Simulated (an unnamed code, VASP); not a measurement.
## Sn in VASP and in the unnamed code

```
Sn
1.0
     9.29642    0.00000    0.00000
     0.00000    6.57356    0.00000
     0.00000    0.00000   22.64821
Sn
12
Direct
  0.25000 0.00000 0.35323
  0.75000 0.00000 0.35323
  0.50000 0.25000 0.35323
  0.00000 0.25000 0.35323
  0.55527 0.64713 0.41606
  0.93701 0.63566 0.42089
  0.75155 0.51212 0.52301
  0.24322 0.75729 0.46665
  0.91986 0.09197 0.47418
  0.49308 0.79473 0.54912
  0.26024 0.26019 0.46440
  0.59820 0.14398 0.47680
```

Alike in both runs: task single point; functional PBE; dispersion D3(BJ); k mesh 2 × 3 × 1; occupations gaussian, width 0.1 eV; no spin polarisation.

```csv
,VASP,unnamed code
version,VASP 6.6.1,unnamed code
potentials or method,"VASP PAW PBE potentials, release 64 (Sn_d)","scalar-relativistic, plane waves, PAW"
plane-wave cutoff (eV),520,420
valence electrons in the cell,168,168
```

|  | VASP | unnamed code | unnamed code less VASP |
| --- | --- | --- | --- |
| gap on the k mesh at the Fermi level (eV) | none | none | - |
| rms of the force components (eV/Å) | 0.297 | 0.297 | -0.0006 |

Atom by atom the forces differ by 0.003 eV/Å (rms over components). A gap of «none» marks a metal or a gap that the smearing closes.

How long it took:

|  | VASP | unnamed code |
| --- | --- | --- |
| wall time | not given | 17 s |
| run on | 1 core | 4 threads |
| processor | Intel Xeon 8259CL | Intel Xeon 6975P-C (Granite Rapids) |
| launch command | `mpirun -np 1 vasp_std > vasp.out` | `dft run input.yaml --threads 4 --pin off --max-ram 10240MiB --backend cpu --events-out ev --progress --plain --runs-dir out` |

Each time is that of a single run on a shared host, so it is rough. A time includes anything else that the run computed. The unnamed code was a development build.
